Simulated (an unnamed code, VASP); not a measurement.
## SiO2 in VASP and in the unnamed code

INCAR

```
SYSTEM = SiO2
ALGO = Normal ; EDIFF = 1E-8
ENCUT = 520 ; GGA = PE
ISIF = 2 ; ISMEAR = -1
LASPH = .True. ; LCHARG = .False.
LEFG = .True. ; LREAL = Auto
LUSENCCL = .False. ; LWAVE = .False.
NBANDS = 120 ; NELM = 100
PREC = Accurate ; SIGMA = 0.02
```

The input KPOINTS:

```
k-points
0
Gamma
  3 3 3
  0 0 0
```

The input POSCAR:

```
SiO2
1.0
    6.7984988707      3.9251151531      4.9453227949
   -6.7984988707      3.9251151531      4.9453227949
    0.0000000000     -7.8502303062      4.9453227949
Si O
12 24
Direct
    0.3329059900      0.1044842600      0.8755024800
    0.1044842600      0.8755024800      0.3329059900
    0.8755024800      0.3329059900      0.1044842600
    0.1244975200      0.8955157400      0.6670940100
    0.8955157400      0.6670940100      0.1244975200
    0.6670940100      0.1244975200      0.8955157400
    0.6670940100      0.8955157400      0.1244975200
    0.8955157400      0.1244975200      0.6670940100
    0.1244975200      0.6670940100      0.8955157400
    0.8755024800      0.1044842600      0.3329059900
    0.1044842600      0.3329059900      0.8755024800
    0.3329059900      0.8755024800      0.1044842600
    0.2626044900      0.0000000000      0.7373955100
    0.0000000000      0.7373955100      0.2626044900
    0.7373955100      0.2626044900      0.0000000000
    0.7373955100      0.0000000000      0.2626044900
    0.0000000000      0.2626044900      0.7373955100
    0.2626044900      0.7373955100      0.0000000000
    0.6806573300      0.9780322700      0.9780322700
    0.9780322700      0.9780322700      0.6806573300
    0.9780322700      0.6806573300      0.9780322700
    0.0219677300      0.0219677300      0.3193426700
    0.0219677300      0.3193426700      0.0219677300
    0.3193426700      0.0219677300      0.0219677300
    0.2504048400      0.8901700600      0.2504048400
    0.2504048400      0.2504048400      0.8901700600
    0.8901700600      0.2504048400      0.2504048400
    0.1098299400      0.7495951600      0.7495951600
    0.7495951600      0.1098299400      0.7495951600
    0.7495951600      0.7495951600      0.1098299400
    0.5000000000      0.8525608900      0.1474391100
    0.1474391100      0.5000000000      0.8525608900
    0.8525608900      0.1474391100      0.5000000000
    0.5000000000      0.1474391100      0.8525608900
    0.8525608900      0.5000000000      0.1474391100
    0.1474391100      0.8525608900      0.5000000000
```

Input for the unnamed code:

```yaml
crystal:
  lattice:
    - [6.7984988707, 3.9251151531, 4.9453227949]
    - [-6.7984988707, 3.9251151531, 4.9453227949]
    - [0.0, -7.8502303062, 4.9453227949]
  atoms:
    - { symbol: Si, position: [0.33290599, 0.10448426, 0.87550248] }
    - { symbol: Si, position: [0.10448426, 0.87550248, 0.33290599] }
    - { symbol: Si, position: [0.87550248, 0.33290599, 0.10448426] }
    - { symbol: Si, position: [0.12449752, 0.89551574, 0.66709401] }
    - { symbol: Si, position: [0.89551574, 0.66709401, 0.12449752] }
    - { symbol: Si, position: [0.66709401, 0.12449752, 0.89551574] }
    - { symbol: Si, position: [0.66709401, 0.89551574, 0.12449752] }
    - { symbol: Si, position: [0.89551574, 0.12449752, 0.66709401] }
    - { symbol: Si, position: [0.12449752, 0.66709401, 0.89551574] }
    - { symbol: Si, position: [0.87550248, 0.10448426, 0.33290599] }
    - { symbol: Si, position: [0.10448426, 0.33290599, 0.87550248] }
    - { symbol: Si, position: [0.33290599, 0.87550248, 0.10448426] }
    - { symbol: O, position: [0.26260449, 0.0, 0.73739551] }
    - { symbol: O, position: [0.0, 0.73739551, 0.26260449] }
    - { symbol: O, position: [0.73739551, 0.26260449, 0.0] }
    - { symbol: O, position: [0.73739551, 0.0, 0.26260449] }
    - { symbol: O, position: [0.0, 0.26260449, 0.73739551] }
    - { symbol: O, position: [0.26260449, 0.73739551, 0.0] }
    - { symbol: O, position: [0.68065733, 0.97803227, 0.97803227] }
    - { symbol: O, position: [0.97803227, 0.97803227, 0.68065733] }
    - { symbol: O, position: [0.97803227, 0.68065733, 0.97803227] }
    - { symbol: O, position: [0.02196773, 0.02196773, 0.31934267] }
    - { symbol: O, position: [0.02196773, 0.31934267, 0.02196773] }
    - { symbol: O, position: [0.31934267, 0.02196773, 0.02196773] }
    - { symbol: O, position: [0.25040484, 0.89017006, 0.25040484] }
    - { symbol: O, position: [0.25040484, 0.25040484, 0.89017006] }
    - { symbol: O, position: [0.89017006, 0.25040484, 0.25040484] }
    - { symbol: O, position: [0.10982994, 0.74959516, 0.74959516] }
    - { symbol: O, position: [0.74959516, 0.10982994, 0.74959516] }
    - { symbol: O, position: [0.74959516, 0.74959516, 0.10982994] }
    - { symbol: O, position: [0.5, 0.85256089, 0.14743911] }
    - { symbol: O, position: [0.14743911, 0.5, 0.85256089] }
    - { symbol: O, position: [0.85256089, 0.14743911, 0.5] }
    - { symbol: O, position: [0.5, 0.14743911, 0.85256089] }
    - { symbol: O, position: [0.85256089, 0.5, 0.14743911] }
    - { symbol: O, position: [0.14743911, 0.85256089, 0.5] }
kpoints:
  mp_grid: { grid: [3, 3, 3] }
scf:
  occupations: { method: fermi_dirac, width: 0.02 }
hamiltonian:
  xc: pbe
  pseudopotentials: { kind: paw }
output:
  forces: true
  stress: true
  populations: true
  efg: { quadrupole_moments_barn: { O: -0.02558 }, contact_densities: true }
  write_density: true
  write_potential: true
  elf: true
  volumetric_format: npy
```

Alike in both runs: task electric field gradients; functional PBE; k mesh 3 × 3 × 3; occupations fermi-dirac, width 0.02 eV; no spin polarisation.

```csv
,VASP,unnamed code
version,VASP 6.6.1,unnamed code
potentials or method,"VASP PAW PBE potentials, release 64 (Si, O)","plane-wave PAW, scalar-relativistic"
plane-wave cutoff (eV),520,420
valence electrons in the cell,192,192
```

The unnamed code gave:

* gap on the k mesh at the Fermi level (eV): 5.84
* pressure (GPa): 2.9
* rms of the force components (eV/Å): 0.151
* size of Vzz on the site where it differs most (V/Å²): 96.0

Which values does VASP return?

gap on the k mesh at the Fermi level (eV): 5.84; pressure (GPa): 3.0; rms of the force components (eV/Å): 0.142; size of Vzz on the site where it differs most (V/Å²): 91.3.

Atom by atom the forces differ by 0.017 eV/Å (rms over components). The unnamed code's warnings: xc potential rough in thin density.

Cost of the runs:

- unnamed code: 118 s of wall time on 1 thread (processor not recorded), started by `dft run input.yaml --threads 1 --pin off --max-ram 2560MiB --backend cpu --events-out ev --progress --plain --runs-dir out`.

Each time is that of a single run on a shared host, so it is rough. A run may also have computed things that aren't shown. The unnamed code was a development build.
